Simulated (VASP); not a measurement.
# KSi6 (Pm-3m) in VASP: single point with PBEsol

Aim: the single point of KSi6 with PBEsol.

All numbers are computed with VASP 6.6.1; they aren't measurements. Logs are shortened: lines on timing, memory, paths and dates and some standing lists are left out, and cuts for length are marked.

## 1. The cell of the first run

It takes space group Pm-3m (No. 221, cubic). The conventional cell has a = 5.114 Å, b = 5.114 Å, c = 5.114 Å, α = 90.00°, β = 90.00°, γ = 90.00°. Within 2.7 Å of Si (site symmetry 4mm) lie 5 Si at 2.01 to 2.19 Å. Within 4.9 Å of K (site symmetry m-3m) lie 24 Si at 3.75 Å.

## 2. Single point, PBEsol

POSCAR reads:

```
KSi6
1.0
    5.1141210000      0.0000000000      0.0000000000
    0.0000000000      5.1141210000      0.0000000000
    0.0000000000      0.0000000000      5.1141210000
Si K
6 1
Direct
    0.1970000000      0.5000000000      0.5000000000
    0.5000000000      0.1970000000      0.5000000000
    0.8030000000      0.5000000000      0.5000000000
    0.5000000000      0.8030000000      0.5000000000
    0.5000000000      0.5000000000      0.1970000000
    0.5000000000      0.5000000000      0.8030000000
    0.0000000000      0.0000000000      0.0000000000
```

INCAR.step1 reads:

```
PREC = Accurate
ENCUT = 400
EDIFF = 1E-6
ISMEAR = -1
SIGMA = 0.1
LREAL = False
LASPH = True
NELM = 120
ALGO = Normal
ISIF = 2
LWAVE = False
LCHARG = True
GGA = PS
NBANDS = 26
GGA_COMPAT = False
NEDOS = 2001
LORBIT = 11
```

KPOINTS.step1 reads:

```
Automatic mesh
0
Gamma
  7 7 7
```

INCAR.step2 reads:

```
PREC = Accurate
ENCUT = 400
EDIFF = 1E-6
ISMEAR = -5
SIGMA = 0.1
LREAL = False
LASPH = True
NELM = 120
ALGO = Normal
ISIF = 2
LWAVE = False
LCHARG = False
GGA = PS
LORBIT = 11
NEDOS = 2001
ICHARG = 11
GGA_COMPAT = False
```

KPOINTS.step2 reads:

```
Automatic mesh
0
Gamma
  11 11 11
```

Potentials or basis: VASP PAW PBE potentials, release 64 (Si, K_sv).

On the command line:

```
$ cat potpaw_PBE.64/Si/POTCAR potpaw_PBE.64/K_sv/POTCAR > POTCAR
$ cp INCAR.step1 INCAR
$ cp KPOINTS.step1 KPOINTS
$ mpirun -np 1 vasp_std > vasp.out
$ cp INCAR.step2 INCAR
$ cp KPOINTS.step2 KPOINTS
$ mpirun -np 1 vasp_std > vasp.out
```

OUTCAR:

```text
PREC = Accurate
   ENCUT = 400
   EDIFF = 1E-6
   ISMEAR = -5
   LREAL = False
   LASPH = True
   NELM = 120
   ISIF = 2
   GGA = PS
   LORBIT = 11
   ICHARG = 11

 ion  position               nearest neighbor table
   1  0.197  0.500  0.500-   3 2.01   2 2.19   4 2.19   5 2.19   6 2.19   3 3.10
   2  0.500  0.197  0.500-   4 2.01   3 2.19   1 2.19   5 2.19   6 2.19   4 3.10
   3  0.803  0.500  0.500-   1 2.01   2 2.19   4 2.19   5 2.19   6 2.19   1 3.10
   4  0.500  0.803  0.500-   2 2.01   1 2.19   3 2.19   5 2.19   6 2.19   2 3.10
   5  0.500  0.500  0.197-   6 2.01   2 2.19   3 2.19   4 2.19   1 2.19   6 3.10
   6  0.500  0.500  0.803-   5 2.01   2 2.19   3 2.19   4 2.19   1 2.19   5 3.10
   7  0.000  0.000  0.000-

  LATTYP: Found a simple cubic cell.
 ALAT       =     5.1141210000

  Lattice vectors:

 A1 = (   5.1141210000,   0.0000000000,   0.0000000000)
 A2 = (   0.0000000000,   5.1141210000,   0.0000000000)
 A3 = (   0.0000000000,   0.0000000000,   5.1141210000)

Analysis of symmetry for initial positions (statically):
=====================================================================
 Subroutine PRICEL returns:
 Original cell was already a primitive cell.

 Routine SETGRP: Setting up the symmetry group for a
 simple cubic supercell.

 Subroutine GETGRP returns: Found 48 space group operations
 (whereof 48 operations were pure point group operations)
 out of a pool of 48 trial point group operations.

The static configuration has the point symmetry O_h .

Analysis of symmetry for dynamics (positions and initial velocities):
=====================================================================
 Subroutine PRICEL returns:
 Original cell was already a primitive cell.

 Routine SETGRP: Setting up the symmetry group for a
 simple cubic supercell.

 Subroutine GETGRP returns: Found 48 space group operations
 (whereof 48 operations were pure point group operations)
 out of a pool of 48 trial point group operations.

The dynamic configuration has the point symmetry O_h .

 Subroutine INISYM returns: Found 48 space group operations
 (whereof 48 operations are pure point group operations),
 and found     1 'primitive' translations

----------------------------------------------------------------------------------------

                                     Primitive cell

  volume of cell :     133.7559

  direct lattice vectors                    reciprocal lattice vectors
     5.114121000  0.000000000  0.000000000     0.195537024  0.000000000  0.000000000
     0.000000000  5.114121000  0.000000000     0.000000000  0.195537024  0.000000000
     0.000000000  0.000000000  5.114121000     0.000000000  0.000000000  0.195537024

  length of vectors
     5.114121000  5.114121000  5.114121000     0.195537024  0.195537024  0.195537024

  position of ions in fractional coordinates (direct lattice)
     0.197000000  0.500000000  0.500000000
     0.500000000  0.197000000  0.500000000
     0.803000000  0.500000000  0.500000000
     0.500000000  0.803000000  0.500000000
     0.500000000  0.500000000  0.197000000
     0.500000000  0.500000000  0.803000000
     0.000000000  0.000000000  0.000000000

  ion indices of the primitive-cell ions
   primitive index   ion index
                 1           1
                 2           2
                 3           3
                 4           4
                 5           5
                 6           6
                 7           7

----------------------------------------------------------------------------------------

 KPOINTS: Automatic mesh

Automatic generation of k-mesh.
 Grid dimensions read from file:
 generate k-points for:   11   11   11

 Generating k-lattice:

  Cartesian coordinates                     Fractional coordinates (reciprocal lattice)
     0.017776093  0.000000000  0.000000000     0.090909091  0.000000000  0.000000000
     0.000000000  0.017776093  0.000000000     0.000000000  0.090909091  0.000000000
     0.000000000  0.000000000  0.017776093     0.000000000  0.000000000  0.090909091

  Length of vectors
     0.017776093  0.017776093  0.017776093

  Shift w.r.t. Gamma in fractional coordinates (k-lattice)
     0.000000000  0.000000000  0.000000000

 TETIRR: Found    651 inequivalent tetrahedra from     7986

 Subroutine IBZKPT returns following result:
 ===========================================

 Found     56 irreducible k-points:

 Following reciprocal coordinates:
            Coordinates               Weight
  0.000000  0.000000  0.000000      1.000000
  0.090909  0.000000  0.000000      6.000000
  0.181818  0.000000  0.000000      6.000000
  0.272727  0.000000  0.000000      6.000000
  0.363636  0.000000  0.000000      6.000000
  0.454545  0.000000  0.000000      6.000000
[... 16 lines left out ...]
  0.181818  0.090909  0.090909     24.000000
  0.272727  0.090909  0.090909     24.000000
 [... further k-points ...]
   k-points           NKPTS =     56   k-points in BZ     NKDIM =     56   number of bands    NBANDS=     20
   number of dos      NEDOS =   2001   number of ions     NIONS =      7
   total plane-waves  NPLWV =  46656
   dimension x,y,z NGX =    36 NGY =   36 NGZ =   36
   dimension x,y,z NGXF=    72 NGYF=   72 NGZF=   72
   ions per type =               6   1
   NGX,Y,Z   is equivalent  to a cutoff of  11.70, 11.70, 11.70 a.u.
   NGXF,Y,Z  is equivalent  to a cutoff of  23.41, 23.41, 23.41 a.u.
 SYSTEM =  unknown system
   PREC   = accura    normal or accurate (medium, high low for compatibility)
   ISTART =      0    job   : 0-new  1-cont  2-samecut
   ICHARG =     11    charge: 1-file 2-atom 10-const
   ISPIN  =      1    spin polarized calculation?
   LNONCOLLINEAR =      F non collinear calculations
   LSORBIT =      F    spin-orbit coupling
   LASPH  =      T    aspherical Exc in radial PAW
   ENCUT  =  400.0 eV  29.40 Ry    5.42 a.u.   8.34  8.34  8.34*2*pi/ulx,y,z
   NELM   =    120;   NELMIN=  2; NELMDL=  0     # of ELM steps
   EDIFF  = 0.1E-05   stopping-criterion for ELM
   LREAL  =      F    real-space projection
   EDIFFG = 0.1E-04   stopping-criterion for IOM
   NSW    =      0    number of steps for IOM
   IBRION =     -1    ionic relax: 0-MD 1-quasi-New 2-CG
   NFREE  =      0    steps in history (QN), initial steepest desc. (CG)
   ISIF   =      2    stress and relaxation
   ISYM   =      2    0-nonsym 1-usesym 2-fastsym
   POTIM  = 0.5000    time-step for ionic-motion
   TEBEG  =    0.0;   TEEND  =   0.0 temperature during run
   PSTRESS=    0.0 pullay stress
   NELECT =      33.0000    total number of electrons
   NUPDOWN=      -1.0000    fix difference up-down
   EMIN   =  10.00;   EMAX   =-10.00  energy-range for DOS
   EFERMI =   0.00;   METHOD = LEGACY
   ISMEAR =    -5;   SIGMA  =   0.10  broadening in eV -4-tet -1-fermi 0-gaus
   EFERMI_NEDOS =   21; number of points for ismear=-14 and -15
   IALGO  =     38    algorithm
   IMIX   =      4    mixing-type and parameters
     AMIX     =   0.40;   BMIX     =  1.00
     AMIX_MAG =   1.60;   BMIX_MAG =  1.00
  volume/ion in A,a.u.               =      19.11       128.95
  Fermi-wavevector in a.u.,A,eV,Ry     =   1.026775  1.940323 14.344163  1.054266
  Thomas-Fermi vector in A             =   2.160685
   LORBIT       =     11    0 simple, 1 ext, 2 COOP (PROOUT), +10 PAW based schemes
   GGA     = PS    functional components
   LHFCALC =     F    Hartree Fock is set to
   AEXX    =    0.0000 exact exchange contribution
   IVDW    =     0    specifies the selected vdW correction
   LEPSILON=     F    determine dielectric tensor
   LRPA    =     F    only Hartree local field effects (RPA)
 non-spin polarized calculation
 Fermi weights with tetrahedron method with Bloechl corrections
  energy-cutoff  :      400.00
  volume of cell :      133.76
 maximum number of plane-waves:      2469
 NGX is ok and might be reduce to    36

 number of electron      33.0000002 magnetization

 Free energy of the ion-electron system (eV)
  ---------------------------------------------------
  ext. energy  EPLUGINS =         0.00000000
  ---------------------------------------------------
  free energy    TOTEN  =       -26.48654579 eV

  energy without entropy =      -26.48654579  energy(sigma->0) =      -26.48654579

 E-fermi :   6.4199     XC(G=0):  -9.5191

 val. band max:        6.5607740982   @ k =   0.3636   0.2727   0.2727
 cond. band min:       6.3524095188   @ k =   0.4545   0.0909   0.0909
 fundamental gap:     -0.2083645794
 Fermi energy:         6.4199413895

 k-point     1 :       0.0000    0.0000    0.0000
  band No.  band energies     occupation
      1     -24.4484      2.00000
      2      -9.5077      2.00000
      3      -8.0299      2.00000
      4      -8.0299      2.00000
      5      -8.0299      2.00000
      6      -2.7509      2.00000
[... 12 lines left out ...]
     19       7.0226      0.00000
     20       7.0226      0.00000

 k-point     2 :       0.0909    0.0000    0.0000
  band No.  band energies     occupation
      1     -24.4483      2.00000
      2      -9.4931      2.00000
      3      -8.0294      2.00000
      4      -8.0294      2.00000
      5      -8.0285      2.00000
      6      -3.2567      2.00000
[... 12 lines left out ...]
     19       7.1265      0.00000
     20       7.1265      0.00000

 k-point     3 :       0.1818    0.0000    0.0000
  band No.  band energies     occupation
      1     -24.4482      2.00000
      2      -9.4533      2.00000
      3      -8.0279      2.00000
      4      -8.0279      2.00000
      5      -8.0239      2.00000
      6      -3.8824      2.00000
[... 12 lines left out ...]
     19       7.5055      0.00000
     20       7.5055      0.00000

 k-point     4 :       0.2727    0.0000    0.0000
  band No.  band energies     occupation
      1     -24.4481      2.00000
      2      -9.3991      2.00000
      3      -8.0259      2.00000
      4      -8.0259      2.00000
      5      -8.0151      2.00000
      6      -4.4059      2.00000
[... 12 lines left out ...]
     19       7.8838      0.00000
     20       8.2042      0.00000

 k-point     5 :       0.3636    0.0000    0.0000
  band No.  band energies     occupation
      1     -24.4479      2.00000
      2      -9.3472      2.00000
      3      -8.0241      2.00000
      4      -8.0241      2.00000
      5      -8.0037      2.00000
      6      -4.7843      2.00000
[... 12 lines left out ...]
     19       6.9189     -0.10421
     20       8.9094      0.00000
[... 353 lines left out ...]
      6      -4.8010      2.00000
[... 12 lines left out ...]
     19       8.4422      0.00000
     20       9.0312      0.00000

 k-point    22 :       0.0909    0.0909    0.0909
  band No.  band energies     occupation
      1     -24.4482      2.00000
      2      -9.4631      2.00000
      3      -8.0323      2.00000
      4      -8.0323      2.00000
      5      -8.0195      2.00000
      6      -3.2823      2.00000
[... 12 lines left out ...]
     19       7.0869      0.00000
     20       7.0869      0.00000

 k-point    23 :       0.1818    0.0909    0.0909
  band No.  band energies     occupation
      1     -24.4481      2.00000
      2      -9.4214      2.00000
      3      -8.0354      2.00000
      4      -8.0306      2.00000
      5      -8.0136      2.00000
      6      -3.8633      2.00000
[... 12 lines left out ...]
     19       7.3165      0.00000
     20       7.4201      0.00000

 k-point    24 :       0.2727    0.0909    0.0909
  band No.  band energies     occupation
      1     -24.4480      2.00000
      2      -9.3645      2.00000
      3      -8.0351      2.00000
      4      -8.0283      2.00000
      5      -8.0083      2.00000
      6      -4.3823      2.00000
[... 12 lines left out ...]
     19       7.8080      0.00000
     20       8.1110      0.00000

 [... further k-points ...]

------------------------ aborting loop because EDIFF is reached ----------------------------------------

  FORCE on cell =-STRESS in cart. coord.  units (eV):
  Direction    XX          YY          ZZ          XY          YZ          ZX
  --------------------------------------------------------------------------------------
  -------------------------------------------------------------------------------------
  Total       27.8751130     27.8751130     27.8751130     -0.0000000     -0.0000000      0.0000000
  in kB      333.8983105    333.8983105    333.8983105     -0.0000000     -0.0000000      0.0000000
  external PRESSURE =     333.8983105 kB  Pullay stress =       0.0000000 kB

 VOLUME and BASIS-vectors are now :
 -----------------------------------------------------------------------------
  energy-cutoff  :      400.00
  volume of cell :      133.76
      direct lattice vectors                 reciprocal lattice vectors
     5.114121000  0.000000000  0.000000000     0.195537024  0.000000000  0.000000000
     0.000000000  5.114121000  0.000000000     0.000000000  0.195537024  0.000000000
     0.000000000  0.000000000  5.114121000     0.000000000  0.000000000  0.195537024

 POSITION                                       TOTAL-FORCE (eV/Angst)
 -----------------------------------------------------------------------------------
      1.00748      2.55706      2.55706        -1.577884     -0.000000      0.000000
      2.55706      1.00748      2.55706         0.000000     -1.577884     -0.000000
      4.10664      2.55706      2.55706         1.577884      0.000000     -0.000000
      2.55706      4.10664      2.55706         0.000000      1.577884      0.000000
      2.55706      2.55706      1.00748         0.000000     -0.000000     -1.577884
      2.55706      2.55706      4.10664         0.000000      0.000000      1.577884
      0.00000      0.00000      0.00000         0.000000     -0.000000      0.000000
 -----------------------------------------------------------------------------------
    total drift:                                0.000000      0.000000     -0.000000

  FREE ENERGIE OF THE ION-ELECTRON SYSTEM (eV)
  ---------------------------------------------------
  free  energy   TOTEN  =       -26.4865457901 eV

  energy  without entropy=      -26.4865457901  energy(sigma->0) =      -26.48654579

 total charge

# of ion       s       p       d       tot
------------------------------------------
    1        0.782   1.106   0.000   1.888
    2        0.782   1.106   0.000   1.888
    3        0.782   1.106   0.000   1.888
    4        0.782   1.106   0.000   1.888
    5        0.782   1.106   0.000   1.888
    6        0.782   1.106   0.000   1.888
    7        1.958   5.550   0.033   7.541
--------------------------------------------------
tot          6.649  12.184   0.033  18.867
```

Wall time 2.2 min (1 thread of Intel Xeon 8481C, shared host); peak memory 0.24 GiB.

Results:

```yaml
Valence_electrons_inside_the_program's_atomic_spheres: Si 1.89; K 7.54
```

Caveat: the PAW data sets were made with another functional, which shifts forces and pressure a little; an odd number of electrons without spin polarisation forces a metal; a magnetic or distorted state may lie lower.
